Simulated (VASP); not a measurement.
Input of a VASP 6.6.1 run:

INCAR

```
ALGO     = Normal         # electronic algorithm
EDIFF    = 1E-6           # SCF threshold, eV
ENCUT    = 600            # plane-wave cutoff, eV
GGA      = PE             # functional
GGA_COMPAT= F            
ISIF     = 2              # what is computed and relaxed
ISMEAR   = 0              # smearing method
ISPIN    = 2              # spin polarisation
LASPH    = T              # aspherical terms in the spheres
LCHARG   = F              # write CHGCAR
LMAXMIX  = 6              # l up to which the mixer works
LORBIT   = 11             # projections on sites
LREAL    = F              # projectors in reciprocal space
LWAVE    = F              # write WAVECAR
MAGMOM   = 0 1 0 0 0 0    # initial moments
NBANDS   = 36             # bands
NELM     = 200            # most SCF steps
PREC     = Accurate       # precision mode
SIGMA    = 0.1            # smearing width, eV
```

Contents of KPOINTS:

```
k-points
0
Gamma
  4 4 4
```

POSCAR

```
NdAgO4
1.0
    2.6370410590     -3.0058781808      0.0000000000
    2.6370410590      3.0058781808      0.0000000000
    0.0000000000      0.0000000000      5.0297760445
Nd Ag O
1 1 4
Direct
    0.0000000000      0.0000000000      0.0000000000
    0.5000000000      0.5000000000      0.5000000000
    0.6198310983      0.3801689017      0.0000000000
    0.3801689017      0.6198310983      0.0000000000
    0.5000000000      0.0000000000      0.5000000000
    0.0000000000      0.5000000000      0.5000000000
```

Potentials or basis: VASP PAW PBE potentials, release 64 (Nd_3, Ag, O), 4f in core.

The run is started by

```console
$ cat potpaw_PBE.64/Nd_3/POTCAR potpaw_PBE.64/Ag/POTCAR potpaw_PBE.64/O/POTCAR > POTCAR
$ mpirun -np 1 vasp_std > vasp.out
```

(1) What does it give for the pressure?

(2) Predict the band gap on the k mesh.

(3) Estimate the net moment.

Answers

(1) 0.1 GPa.

(2) zero (filled and empty bands overlap).

(3) 0.00 μB per cell.

Caveat: the k points lie up to 0.40 Å⁻¹ apart; the magnetic or orbital state may not be the lowest; the moments typed at the start vanished in this run; spin-orbit coupling is left out, which moves the levels of the heavy elements; the 4f electrons are frozen in the core, so they carry no moment and show no levels.

Time and hardware: the PBE single point behind this (6 atoms in its input) took 2.3 min on one MPI rank of Intel Xeon 6975P-C (Granite Rapids). The host was shared with other jobs, which can slow a run.
